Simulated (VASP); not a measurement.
# Al3InSb4 (P-4m2) in VASP: relaxation of cell and atoms with PBE

Aim: the relaxation of cell and atoms of Al3InSb4 with PBE.

All numbers are computed with VASP 6.6.1; they aren't measurements. Logs are shortened: lines on timing, memory, paths and dates and some standing lists are left out, and cuts for length are marked.

**1. The cell of the first run**

It takes space group P-4m2 (No. 115, tetragonal). Conventional cell: a = 4.273 Å, b = 4.273 Å, c = 12.086 Å, α = 90.00°, β = 90.00°, γ = 90.00°. Within 3.5 Å of Al (site symmetry 2mm) lie 4 Sb at 2.62 Å. Within 3.5 Å of Al (site symmetry -4m2) lie 4 Sb at 2.62 Å. Within 3.5 Å of Sb (site symmetry 2mm) lie 4 Al at 2.62 Å. Sb (site symmetry 2mm) has 2 In at 2.62 Å and 2 Al at 2.62 Å within 3.5 Å. Within 3.5 Å of In (site symmetry -4m2) lie 4 Sb at 2.62 Å.

**2. Relaxation of cell and atoms, PBE**

Contents of INCAR:

```
SYSTEM = Al3InSb4
PREC = Accurate ; ENCUT = 500
EDIFF = 1E-7 ; ISMEAR = -1
SIGMA = 0.02 ; LREAL = .False.
LASPH = .True. ; NELM = 120
ALGO = Normal ; ISIF = 3
LWAVE = .False. ; LCHARG = .False.
GGA = PE ; IBRION = 2
NSW = 80 ; EDIFFG = -0.005
GGA_COMPAT = .False. ; NELMIN = 4
```

Contents of KPOINTS:

```
Automatic mesh
0
Gamma
  6 6 2
  0 0 0
```

Contents of POSCAR:

```
Al3InSb4
1.0
    4.2730940315      0.0000000000      0.0000000000
    0.0000000000      4.2730940315      0.0000000000
    0.0000000000      0.0000000000     12.0861350652
Al Sb In
3 4 1
Direct
    0.0000000000      0.0000000000      0.7500000000
    0.5000000000      0.5000000000      0.0000000000
    0.0000000000      0.0000000000      0.2500000000
    0.0000000000      0.5000000000      0.8750000000
    0.5000000000      0.0000000000      0.1250000000
    0.0000000000      0.5000000000      0.3750000000
    0.5000000000      0.0000000000      0.6250000000
    0.5000000000      0.5000000000      0.5000000000
```

Potentials or basis: VASP PAW PBE potentials, release 64 (Al, Sb, In_d).

On the command line:

```console
cat potpaw_PBE.64/Al/POTCAR potpaw_PBE.64/Sb/POTCAR potpaw_PBE.64/In_d/POTCAR > POTCAR
mpirun -np 1 vasp_std > vasp.out
```

OUTCAR:

```text
SYSTEM = Al3InSb4
   PREC = Accurate
   ENCUT = 500
   EDIFF = 1E-7
   ISMEAR = -1
   LREAL = .False.
   LASPH = .True.
   NELM = 120
   ISIF = 3
   GGA = PE
   IBRION = 2
   NSW = 80
   EDIFFG = -0.005
   NELMIN = 4

 ion  position               nearest neighbor table
   1  0.000  0.000  0.750-   4 2.62   7 2.62   4 2.62   7 2.62
   2  0.500  0.500  0.000-   4 2.62   5 2.62   5 2.62   4 2.62
   3  0.000  0.000  0.250-   5 2.62   6 2.62   6 2.62   5 2.62
   4  0.000  0.500  0.875-   1 2.62   2 2.62   1 2.62   2 2.62
   5  0.500  0.000  0.125-   2 2.62   3 2.62   2 2.62   3 2.62
   6  0.000  0.500  0.375-   3 2.62   8 2.62   3 2.62   8 2.62
   7  0.500  0.000  0.625-   1 2.62   8 2.62   8 2.62   1 2.62
   8  0.500  0.500  0.500-   6 2.62   7 2.62   7 2.62   6 2.62

  LATTYP: Found a simple tetragonal cell.
 ALAT       =     4.2730940315
 C/A-ratio  =     2.8284271247

  Lattice vectors:

 A1 = (   4.2730940315,   0.0000000000,   0.0000000000)
 A2 = (   0.0000000000,   4.2730940315,   0.0000000000)
 A3 = (   0.0000000000,   0.0000000000,  12.0861350652)

Analysis of symmetry for initial positions (statically):
=====================================================================
 Subroutine PRICEL returns:
 Original cell was already a primitive cell.

 Routine SETGRP: Setting up the symmetry group for a
 simple tetragonal supercell.

 Subroutine GETGRP returns: Found  8 space group operations
 (whereof  8 operations were pure point group operations)
 out of a pool of 16 trial point group operations.

The static configuration has the point symmetry D_2d.

Analysis of symmetry for dynamics (positions and initial velocities):
=====================================================================
 Subroutine PRICEL returns:
 Original cell was already a primitive cell.

 Routine SETGRP: Setting up the symmetry group for a
 simple tetragonal supercell.

 Subroutine GETGRP returns: Found  8 space group operations
 (whereof  8 operations were pure point group operations)
 out of a pool of 16 trial point group operations.

The dynamic configuration has the point symmetry D_2d.

 Subroutine INISYM returns: Found  8 space group operations
 (whereof  8 operations are pure point group operations),
 and found     1 'primitive' translations

----------------------------------------------------------------------------------------

                                     Primitive cell

  volume of cell :     220.6848

  direct lattice vectors                    reciprocal lattice vectors
     4.273094032  0.000000000  0.000000000     0.234022465  0.000000000  0.000000000
     0.000000000  4.273094032  0.000000000     0.000000000  0.234022465  0.000000000
     0.000000000  0.000000000 12.086135065     0.000000000  0.000000000  0.082739436

  length of vectors
     4.273094032  4.273094032 12.086135065     0.234022465  0.234022465  0.082739436

  position of ions in fractional coordinates (direct lattice)
     0.000000000  0.000000000  0.750000000
     0.500000000  0.500000000  0.000000000
     0.000000000  0.000000000  0.250000000
     0.000000000  0.500000000  0.875000000
     0.500000000  0.000000000  0.125000000
     0.000000000  0.500000000  0.375000000
     0.500000000  0.000000000  0.625000000
     0.500000000  0.500000000  0.500000000

  ion indices of the primitive-cell ions
   primitive index   ion index
                 1           1
                 2           2
                 3           3
                 4           4
                 5           5
                 6           6
                 7           7
                 8           8

----------------------------------------------------------------------------------------

 KPOINTS: Automatic mesh

Automatic generation of k-mesh.
 Grid dimensions read from file:
 generate k-points for:    6    6    2

 Generating k-lattice:

  Cartesian coordinates                     Fractional coordinates (reciprocal lattice)
     0.039003744  0.000000000  0.000000000     0.166666667  0.000000000  0.000000000
     0.000000000  0.039003744  0.000000000     0.000000000  0.166666667  0.000000000
     0.000000000  0.000000000  0.041369718     0.000000000  0.000000000  0.500000000

  Length of vectors
     0.039003744  0.039003744  0.041369718

  Shift w.r.t. Gamma in fractional coordinates (k-lattice)
     0.000000000  0.000000000  0.000000000

 Subroutine IBZKPT returns following result:
 ===========================================

 Found     20 irreducible k-points:

 Following reciprocal coordinates:
            Coordinates               Weight
  0.000000  0.000000  0.000000      1.000000
  0.166667  0.000000  0.000000      4.000000
  0.333333  0.000000  0.000000      4.000000
  0.500000  0.000000  0.000000      2.000000
  0.166667  0.166667  0.000000      4.000000
  0.333333  0.166667  0.000000      8.000000
[... 12 lines left out ...]
  0.500000  0.333333  0.500000      4.000000
  0.500000  0.500000  0.500000      1.000000
   k-points           NKPTS =     20   k-points in BZ     NKDIM =     20   number of bands    NBANDS=     26
   number of dos      NEDOS =    301   number of ions     NIONS =      8
   total plane-waves  NPLWV =  92160
   dimension x,y,z NGX =    32 NGY =   32 NGZ =   90
   dimension x,y,z NGXF=    64 NGYF=   64 NGZF=  180
   ions per type =               3   4   1
   NGX,Y,Z   is equivalent  to a cutoff of  12.45, 12.45, 12.38 a.u.
   NGXF,Y,Z  is equivalent  to a cutoff of  24.90, 24.90, 24.76 a.u.
 SYSTEM =  Al3InSb4
   PREC   = accura    normal or accurate (medium, high low for compatibility)
   ISTART =      0    job   : 0-new  1-cont  2-samecut
   ICHARG =      2    charge: 1-file 2-atom 10-const
   ISPIN  =      1    spin polarized calculation?
   LNONCOLLINEAR =      F non collinear calculations
   LSORBIT =      F    spin-orbit coupling
   LASPH  =      T    aspherical Exc in radial PAW
   ENCUT  =  500.0 eV  36.75 Ry    6.06 a.u.   7.79  7.79 22.04*2*pi/ulx,y,z
   NELM   =    120;   NELMIN=  4; NELMDL= -5     # of ELM steps
   EDIFF  = 0.1E-06   stopping-criterion for ELM
   LREAL  =      F    real-space projection
   EDIFFG = -.5E-02   stopping-criterion for IOM
   NSW    =     80    number of steps for IOM
   IBRION =      2    ionic relax: 0-MD 1-quasi-New 2-CG
   NFREE  =      1    steps in history (QN), initial steepest desc. (CG)
   ISIF   =      3    stress and relaxation
   ISYM   =      2    0-nonsym 1-usesym 2-fastsym
   POTIM  = 0.5000    time-step for ionic-motion
   TEBEG  =    0.0;   TEEND  =   0.0 temperature during run
   PSTRESS=    0.0 pullay stress
   NELECT =      42.0000    total number of electrons
   NUPDOWN=      -1.0000    fix difference up-down
   EMIN   =  10.00;   EMAX   =-10.00  energy-range for DOS
   EFERMI =   0.00;   METHOD = LEGACY
   ISMEAR =    -1;   SIGMA  =   0.02  broadening in eV -4-tet -1-fermi 0-gaus
   EFERMI_NEDOS =   21; number of points for ismear=-14 and -15
   IALGO  =     38    algorithm
   IMIX   =      4    mixing-type and parameters
     AMIX     =   0.40;   BMIX     =  1.00
     AMIX_MAG =   1.60;   BMIX_MAG =  1.00
  volume/ion in A,a.u.               =      27.59       186.16
  Fermi-wavevector in a.u.,A,eV,Ry     =   0.941674  1.779505 12.064960  0.886750
  Thomas-Fermi vector in A             =   2.069208
   LORBIT       =      0    0 simple, 1 ext, 2 COOP (PROOUT), +10 PAW based schemes
   GGA     = PE    functional components
   LHFCALC =     F    Hartree Fock is set to
   AEXX    =    0.0000 exact exchange contribution
   IVDW    =     0    specifies the selected vdW correction
   LEPSILON=     F    determine dielectric tensor
   LRPA    =     F    only Hartree local field effects (RPA)
 conjugate gradient relaxation of ions
 non-spin polarized calculation
  energy-cutoff  :      500.00
  volume of cell :      220.68
 maximum number of plane-waves:      5628
 NGX is ok and might be reduce to    32
   NGX = 15   NGY = 15   NGZ = 45

--------------------------------------- Ionic step        1  -------------------------------------------

 number of electron      42.0000006 magnetization

 Free energy of the ion-electron system (eV)
  ---------------------------------------------------
  ext. energy  EPLUGINS =         0.00000000
  ---------------------------------------------------
  free energy    TOTEN  =       -30.47123906 eV

  energy without entropy =      -30.47123906  energy(sigma->0) =      -30.47123906

 E-fermi :   6.3010     XC(G=0):  -9.0248

 val. band max:        5.8566727628   @ k =   0.0000   0.0000   0.0000
 cond. band min:       6.9057793722   @ k =   0.5000   0.5000   0.0000
 fundamental gap:      1.0491066094
 Fermi energy:         6.3010158920

 k-point     1 :       0.0000    0.0000    0.0000
  band No.  band energies     occupation
      1      -9.0961      2.00000
      2      -8.9626      2.00000
      3      -8.9626      2.00000
      4      -8.8702      2.00000
      5      -8.8393      2.00000
      6      -5.5431      2.00000
[... 688 lines left out ...]
  FREE ENERGIE OF THE ION-ELECTRON SYSTEM (eV)
  ---------------------------------------------------
  free  energy   TOTEN  =       -31.4241754779 eV

  energy  without entropy=      -31.4241754768  energy(sigma->0) =      -31.42417548

[... ionic steps 4 to 7 ...]

--------------------------------------- Ionic step        8  -------------------------------------------

 number of electron      42.0000009 magnetization

------------------------ aborting loop because EDIFF is reached ----------------------------------------

  FORCE on cell =-STRESS in cart. coord.  units (eV):
  Direction    XX          YY          ZZ          XY          YZ          ZX
  --------------------------------------------------------------------------------------
  -------------------------------------------------------------------------------------
  Total        0.2506737      0.2506737      0.2812054      0.0000000     -0.0000000      0.0000000
  in kB        1.5901693      1.5901693      1.7838496      0.0000000     -0.0000000      0.0000000
  external PRESSURE =       1.6547294 kB  Pullay stress =       0.0000000 kB
[... 69 lines left out ...]
  energy  without entropy=      -31.5055726879  energy(sigma->0) =      -31.50557269

--------------------------------------- Ionic step       10  -------------------------------------------

 number of electron      42.0000010 magnetization

 Free energy of the ion-electron system (eV)
  ---------------------------------------------------
  ext. energy  EPLUGINS =         0.00000000
  ---------------------------------------------------
  free energy    TOTEN  =       -31.50649996 eV

  energy without entropy =      -31.50649996  energy(sigma->0) =      -31.50649996

 E-fermi :   4.8187     XC(G=0):  -8.4676

 val. band max:        4.4548124354   @ k =   0.0000   0.0000   0.0000
 cond. band min:       5.1672241762   @ k =   0.0000   0.0000   0.0000
 fundamental gap:      0.7124117407
 Fermi energy:         4.8186940933

 k-point     1 :       0.0000    0.0000    0.0000
  band No.  band energies     occupation
      1      -9.9403      2.00000
      2      -9.8769      2.00000
      3      -9.8769      2.00000
      4      -9.8266      2.00000
      5      -9.8260      2.00000
      6      -6.0239      2.00000
[... 604 lines left out ...]
  FREE ENERGIE OF THE ION-ELECTRON SYSTEM (eV)
  ---------------------------------------------------
  free  energy   TOTEN  =       -31.5064999566 eV

  energy  without entropy=      -31.5064999561  energy(sigma->0) =      -31.50649996

 reached required accuracy - stopping structural energy minimisation
```

Wall time 15 min (1 thread of Oxide Virtual Turin-like, shared host); peak memory 0.34 GiB.

What came out:

| Quantity | Value |
| --- | --- |
| Free energy | -31.5065 eV |
| Relaxed volume | 31.69 Å³/atom |
| Relaxed cell | a = 4.477 Å, b = 4.477 Å, c = 12.649 Å, α = 90.00°, β = 90.00°, γ = 90.00° |
| Space group after relaxing (to 0.1 Å) | P-4m2 (No. 115) |
| Energy gained by relaxing | 129.4 meV/atom |
| Ionic steps | 10 |
| Pressure after relaxing | 0.0 GPa |
| Largest force after relaxing | 0.005 eV/Å |
| Band gap on the k mesh | 0.71 eV |

Forces on the atoms (eV/Å):
```
Al   0.000  0.000 -0.002
Al   0.000  0.000  0.000
Al   0.000  0.000  0.002
Sb   0.000  0.000 -0.005
Sb   0.000  0.000  0.005
Sb   0.000  0.000  0.000
Sb   0.000  0.000  0.000
In   0.000  0.000  0.000
```

Step by step:
```
step  energy change (eV)  largest force (eV/Å)  pressure (GPa)  volume (Å³)
   1              0.0000                1.5860            9.22       220.68
   2             -0.7537                0.2829           -3.10       275.36
   3             -0.9529                0.5723           -0.25       255.54
   4             -0.9837                0.3664           -0.12       254.57
   5             -1.0117                0.2953            0.21       252.39
   6             -1.0250                0.1589           -0.08       253.96
   7             -1.0288                0.1670           -0.33       255.34
   8             -1.0342                0.0683            0.17       252.57
   9             -1.0343                0.0829            0.09       252.97
  10             -1.0353                0.0045           -0.01       253.50
```

Final structure:
```xyz
8
Lattice="4.4768 0.0000 0.0000 0.0000 4.4768 0.0000 0.0000 0.0000 12.6485" Properties=species:S:1:pos:R:3 pbc="T T T"
Al    0.0000    0.0000    9.5807
Al    2.2384    2.2384    0.0000
Al    4.4768    4.4768    3.0678
Sb    0.0000    2.2384   11.1156
Sb    2.2384    4.4768    1.5329
Sb    0.0000    2.2384    4.5839
Sb    2.2384    0.0000    8.0646
In    2.2384    2.2384    6.3243
```

Caveat: semilocal functionals underestimate gaps, and a narrow one can read as zero; spin-orbit coupling is left out, which moves the levels of the heavy elements.
